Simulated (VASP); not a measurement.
A run of VASP 6.6.1 is set up as follows.

The input INCAR:

```
SYSTEM = CoPtO2
PREC     = Accurate       ! precision mode
ENCUT    = 520            ! plane-wave cutoff, eV
EDIFF    = 1E-7           ! SCF threshold, eV
ISMEAR   = 0              ! smearing method
SIGMA    = 0.1            ! smearing width, eV
LREAL    = .False.        ! projectors in reciprocal space
LASPH    = .True.         ! aspherical terms in the spheres
NELM     = 60             ! most SCF steps
ALGO     = Normal         ! electronic algorithm
ISIF     = 2              ! what is computed and relaxed
LWAVE    = .False.        ! write WAVECAR
LCHARG   = .False.        ! write CHGCAR
GGA      = PE             ! functional
NBANDS   = 58             ! bands
```

The input KPOINTS:

```
Automatic mesh
0
Gamma
  12 12 2
  0 0 0
```

The input POSCAR:

```
CoPtO2
1.0
    2.8547899568      0.0000000000      0.0000000000
   -1.4273949784      2.4723206250      0.0000000000
    1.0729952404      0.0000000000     17.8832540069
Co Pt O
3 3 6
Direct
    0.6666666667      0.3333333333      0.8333333333
    0.3333333333      0.6666666667      0.1666666667
    0.0000000000      0.0000000000      0.5000000000
    0.0000000000      0.0000000000      0.0000000000
    0.6666666667      0.3333333333      0.3333333333
    0.3333333333      0.6666666667      0.6666666667
   -0.0139233891     -0.0001471018      0.8876874629
    0.3472567225      0.6668137685      0.7789792037
    0.6527432775      0.3331862315      0.2210207963
    0.0139233891      0.0001471018      0.1123125371
    0.3194099442      0.6665195649      0.5543541296
    0.6805900558      0.3334804351      0.4456458704
```

Potentials or basis: VASP PAW PBE potentials, release 64 (Co, Pt, O).

The run is started by

```console
$ cat potpaw_PBE.64/Co/POTCAR potpaw_PBE.64/Pt/POTCAR potpaw_PBE.64/O/POTCAR > POTCAR
$ mpirun -np 1 vasp_std > vasp.out
```

Q: What does it give for the pressure?

A: 0.2 GPa.

Q: Predict the band gap on the k mesh.

A: Zero (an odd number of electrons rules out a gap without spin polarisation).

Q: What does it give for the largest force?

A: 0.016 eV/Å.

Stress tensor (GPa, compression positive):
```
-0.23  0.41 -4.68
 0.41 -0.16 -0.04
-4.68 -0.04  0.94
```

Caveat: the cell differs from its parent crystal (shear of c along a, cell held: +6.0 %, then relaxed in part); spin-orbit coupling is left out, which moves the levels of the heavy elements; an odd number of electrons without spin polarisation forces a metal; a magnetic or distorted state may lie lower; the run has no spin polarisation; semilocal functionals often make such compounds metallic where correlation or magnetic order opens a gap, which also shifts bond lengths. Spin polarisation is off, so any magnetic state and its effect on volume and gap are missing.

Run time: the PBE single point behind this (12 atoms in its input) took 19 min of wall time on one MPI rank of AMD EPYC 9R45 (Zen 5). The host was shared, so the time is rough.
